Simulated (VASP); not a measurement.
# Zn4Se3S (P-43m) in VASP: notebook, part 2 of 2

VASP 6.6.1. Earlier steps stand in the parts before.

## Step 4: Single point, r2SCAN

This run uses another cell than the first one, of 21.90 Å³/atom.

POSCAR reads:

```
Zn4Se3S
1.0
    5.5956730367      0.0000000000      0.0000000000
    0.0000000000      5.5956730367      0.0000000000
    0.0000000000      0.0000000000      5.5956730367
S Zn Se
1 4 3
Direct
    0.0000000000      0.0000000000      0.0000000000
    0.7564764079      0.7564764079      0.7564764079
    0.2435235921      0.2435235921      0.7564764079
    0.2435235921      0.7564764079      0.2435235921
    0.7564764079      0.2435235921      0.2435235921
    0.5000000000      0.5000000000      0.0000000000
    0.5000000000      0.0000000000      0.5000000000
    0.0000000000      0.5000000000      0.5000000000
```

INCAR.step1 reads:

```
SYSTEM = Zn4Se3S
PREC = Accurate ; ENCUT = 520
ISMEAR = 0 ; SIGMA = 0.01
LREAL = .FALSE. ; LASPH = .TRUE.
NELM = 100 ; NBANDS = 46
GGA = PE ; ALGO = Normal
EDIFF = 1E-4 ; LWAVE = .TRUE.
LCHARG = .FALSE.
```

INCAR.step2 reads:

```
SYSTEM = Zn4Se3S
PREC = Accurate ; ENCUT = 520
EDIFF = 1E-6 ; ISMEAR = 0
SIGMA = 0.01 ; LREAL = .FALSE.
LASPH = .TRUE. ; NELM = 100
ALGO = Normal ; ISIF = 2
LWAVE = .FALSE. ; LCHARG = .TRUE.
METAGGA = R2SCAN ; LMIXTAU = .TRUE.
LELF = .TRUE. ; LVHAR = .TRUE.
NBANDS = 46 ; ISTART = 1
```

KPOINTS reads:

```
Automatic mesh
0
G
  4 4 4
  0 0 0
```

Potentials or basis: VASP PAW PBE potentials, release 64 (S, Zn, Se).

Launch:

```
$ cat potpaw_PBE.64/S/POTCAR potpaw_PBE.64/Zn/POTCAR potpaw_PBE.64/Se/POTCAR > POTCAR
$ cp INCAR.step1 INCAR
$ mpirun -np 1 vasp_std > vasp.out
$ cp INCAR.step2 INCAR
$ mpirun -np 1 vasp_std > vasp.out
```

OUTCAR:

```text
SYSTEM = Zn4Se3S
   PREC = Accurate
   ENCUT = 520
   EDIFF = 1E-6
   ISMEAR = 0
   LREAL = .FALSE.
   LASPH = .TRUE.
   NELM = 100
   ISIF = 2
   METAGGA = R2SCAN
   ISTART = 1

 ion  position               nearest neighbor table
   1  0.000  0.000  0.000-   2 2.36   3 2.36   4 2.36   5 2.36
   2  0.756  0.756  0.756-   1 2.36   6 2.44   7 2.44   8 2.44
   3  0.244  0.244  0.756-   1 2.36   6 2.44   7 2.44   8 2.44
   4  0.244  0.756  0.244-   1 2.36   6 2.44   7 2.44   8 2.44
   5  0.756  0.244  0.244-   1 2.36   6 2.44   7 2.44   8 2.44
   6  0.500  0.500  0.000-   2 2.44   3 2.44   4 2.44   5 2.44
   7  0.500  0.000  0.500-   2 2.44   3 2.44   4 2.44   5 2.44
   8  0.000  0.500  0.500-   2 2.44   3 2.44   4 2.44   5 2.44

  LATTYP: Found a simple cubic cell.
 ALAT       =     5.5956730367

  Lattice vectors:

 A1 = (   5.5956730367,   0.0000000000,   0.0000000000)
 A2 = (   0.0000000000,   5.5956730367,   0.0000000000)
 A3 = (   0.0000000000,   0.0000000000,   5.5956730367)

Analysis of symmetry for initial positions (statically):
=====================================================================
[... 178 lines left out ...]
  band No.  band energies     occupation
      1     -12.2743      2.00000
      2     -11.2135      2.00000
      3     -11.0869      2.00000
      4     -11.0869      2.00000
      5      -5.2228      2.00000
      6      -5.2228      2.00000
[... 479 lines left out ...]
     45       8.5014      0.00000
     46       8.5476      0.00000

------------------------ aborting loop because EDIFF is reached ----------------------------------------

  FORCE on cell =-STRESS in cart. coord.  units (eV):
  Direction    XX          YY          ZZ          XY          YZ          ZX
  --------------------------------------------------------------------------------------
  -------------------------------------------------------------------------------------
  Total        0.0724387      0.0724387      0.0724387     -0.0000000      0.0000000     -0.0000000
  in kB        0.6624058      0.6624058      0.6624058     -0.0000000      0.0000000     -0.0000000
  external PRESSURE =       0.6624058 kB  Pullay stress =       0.0000000 kB

 VOLUME and BASIS-vectors are now :
 -----------------------------------------------------------------------------
  energy-cutoff  :      520.00
  volume of cell :      175.21
      direct lattice vectors                 reciprocal lattice vectors
     5.595673037  0.000000000  0.000000000     0.178709512  0.000000000  0.000000000
     0.000000000  5.595673037  0.000000000     0.000000000  0.178709512  0.000000000
     0.000000000  0.000000000  5.595673037     0.000000000  0.000000000  0.178709512

 POSITION                                       TOTAL-FORCE (eV/Angst)
 -----------------------------------------------------------------------------------
      0.00000      0.00000      0.00000        -0.000000     -0.000000     -0.000000
      4.23299      4.23299      4.23299        -0.005945     -0.005945     -0.005945
      1.36268      1.36268      4.23299         0.005945      0.005945     -0.005945
      1.36268      4.23299      1.36268         0.005945     -0.005945      0.005945
      4.23299      1.36268      1.36268        -0.005945      0.005945      0.005945
      2.79784      2.79784      0.00000         0.000000     -0.000000     -0.000000
      2.79784      0.00000      2.79784         0.000000     -0.000000     -0.000000
      0.00000      2.79784      2.79784        -0.000000     -0.000000     -0.000000
 -----------------------------------------------------------------------------------
    total drift:                                0.000000      0.000000     -0.000000

  FREE ENERGIE OF THE ION-ELECTRON SYSTEM (eV)
  ---------------------------------------------------
  free  energy   TOTEN  =       -93.5379933684 eV

  energy  without entropy=      -93.5379933684  energy(sigma->0) =      -93.53799337
```

It took 5 min on 1 thread of Intel Xeon 8259CL, shared host; peak memory 0.32 GiB.

Results:

```
Free energy            : -93.5380 eV
Pressure               : 0.1 GPa
Largest force          : 0.010 eV/Å
Band gap on the k mesh : 2.02 eV
```

Forces on the atoms (eV/Å):
```
S    0.000  0.000  0.000
Zn  -0.006 -0.006 -0.006
Zn   0.006  0.006 -0.006
Zn   0.006 -0.006  0.006
Zn  -0.006  0.006  0.006
Se   0.000  0.000  0.000
Se   0.000  0.000  0.000
Se   0.000  0.000  0.000
```

Caveat: the PAW data sets were made with another functional, which shifts forces and pressure a little.

## Step 5: Overview

| cell | gap on the mesh (eV) | pressure (GPa) | largest force (eV/Å) |
| --- | --- | --- | --- |
| a = 5.481 Å, 8 atoms | 2.29 | 5.1 | 0.03 |
| a = 5.539 Å, 8 atoms | 2.15 | 2.4 | - |
| a = 5.596 Å, 8 atoms | 2.02 | 0.1 | 0.01 |

Alike in all rows: task single point; level r2SCAN; potentials or basis VASP PAW PBE potentials, release 64 (S, Zn, Se); no spin polarisation; k mesh 4 × 4 × 4; cutoff (eV) 520; smearing gaussian 0.01 eV.

Caveats: the PAW data sets were made with another functional, which shifts forces and pressure a little; the cell stands under pressure (at least some runs).

Total energies depend on the potentials used, so only differences within one code and one set of settings carry meaning.
